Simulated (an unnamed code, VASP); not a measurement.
**One calculation of Zr5TiC6, two programs**

The input INCAR:

```
SYSTEM = Zr5TiC6
PREC     = Accurate       ! precision mode
ENCUT    = 520            ! plane-wave cutoff, eV
EDIFF    = 1E-6           ! SCF threshold, eV
ISMEAR   = 0              ! smearing method
SIGMA    = 0.1            ! smearing width, eV
LREAL    = .False.        ! projectors in reciprocal space
LASPH    = .True.         ! aspherical terms in the spheres
NELM     = 100            ! most SCF steps
ALGO     = Normal         ! electronic algorithm
ISIF     = 2              ! what is computed and relaxed
LWAVE    = .False.        ! write WAVECAR
LCHARG   = .False.        ! write CHGCAR
GGA      = PE             ! functional
NBANDS   = 60             ! bands
```

KPOINTS

```
Automatic mesh
0
Gamma
  6 6 2
  0 0 0
```

The input POSCAR:

```
Zr5TiC6
1.0
    3.4598796600      0.0000000000      0.0000000000
    0.0000000000      3.4598796600      0.0000000000
    0.0000000000      0.0000000000     14.6790262200
Zr Ti C
5 1 6
Direct
    0.0000000000      0.0000000000      0.1666666700
    0.5000000000      0.5000000000      0.3333333300
    0.5000000000      0.5000000000      0.6666666700
    0.0000000000      0.0000000000      0.8333333300
    0.5000000000      0.5000000000      0.0000000000
    0.0000000000      0.0000000000      0.5000000000
    0.0000000000      0.0000000000      0.0000000000
    0.5000000000      0.5000000000      0.1666666700
    0.0000000000      0.0000000000      0.3333333300
    0.5000000000      0.5000000000      0.5000000000
    0.0000000000      0.0000000000      0.6666666700
    0.5000000000      0.5000000000      0.8333333300
```

Input for the unnamed code:

```yaml
crystal:
  lattice:
    - [3.45987966, 0.0, 0.0]
    - [0.0, 3.45987966, 0.0]
    - [0.0, 0.0, 14.67902622]
  atoms:
    - { symbol: Zr, position: [0.0, 0.0, 0.16666667] }
    - { symbol: Zr, position: [0.5, 0.5, 0.33333333] }
    - { symbol: Zr, position: [0.5, 0.5, 0.66666667] }
    - { symbol: Zr, position: [0.0, 0.0, 0.83333333] }
    - { symbol: Zr, position: [0.5, 0.5, 0.0] }
    - { symbol: Ti, position: [0.0, 0.0, 0.5] }
    - { symbol: C, position: [0.0, 0.0, 0.0] }
    - { symbol: C, position: [0.5, 0.5, 0.16666667] }
    - { symbol: C, position: [0.0, 0.0, 0.33333333] }
    - { symbol: C, position: [0.5, 0.5, 0.5] }
    - { symbol: C, position: [0.0, 0.0, 0.66666667] }
    - { symbol: C, position: [0.5, 0.5, 0.83333333] }
basis:
  ecutwfc: 420
kpoints:
  mp_grid: { grid: [6, 6, 2] }
hamiltonian:
  xc: pbe
scf:
  occupations: { method: gaussian, width: 0.1 }
  lower_state_search: "off"
output:
  forces: true
  stress: true
  eigenvalues: true
```

Alike in both runs: task single point; functional PBE; k mesh 6 × 6 × 2; occupations gaussian, width 0.1 eV; no spin polarisation.

|  | VASP | unnamed code |
| --- | --- | --- |
| version | VASP 6.6.1 | unnamed code |
| potentials or method | VASP PAW PBE potentials, release 64 (Zr_sv, Ti_sv, C) | scalar-relativistic, plane waves, PAW |
| plane-wave cutoff (eV) | 520 | 420 |
| valence electrons in the cell | 96 | 96 |

```tsv
	VASP	unnamed code	unnamed code less VASP
gap on the k mesh at the Fermi level (eV)	none	none	-
pressure (GPa)	-24.1	-24.3	-0.18
traceless stress, the component that is largest in VASP (GPa)	-0.38	-0.38	+0.001
rms of the force components (eV/Å)	0.145	0.145	-0.0002
```

Atom by atom the forces differ by 0.000 eV/Å (rms over components). A gap of «none» marks a metal or a gap that the smearing closes.

Cost of the runs:

|  | unnamed code | VASP |
| --- | --- | --- |
| wall time | 4.6 s | not given |
| run on | 1 thread | 1 core |
| processor | AMD EPYC 9R45 (Zen 5) | Intel Xeon Platinum 8259CL (Skylake/Cascade Lake) |
| launch command | `dft run input.yaml --threads 1 --pin off --max-ram 2560MiB --backend cpu --events-out ev --progress --plain --runs-dir out` | `mpirun -np 1 vasp_std > vasp.out` |

Each time is that of a single run on a shared host, so it is rough. A run may also have computed things that aren't shown. The unnamed code was a development build.
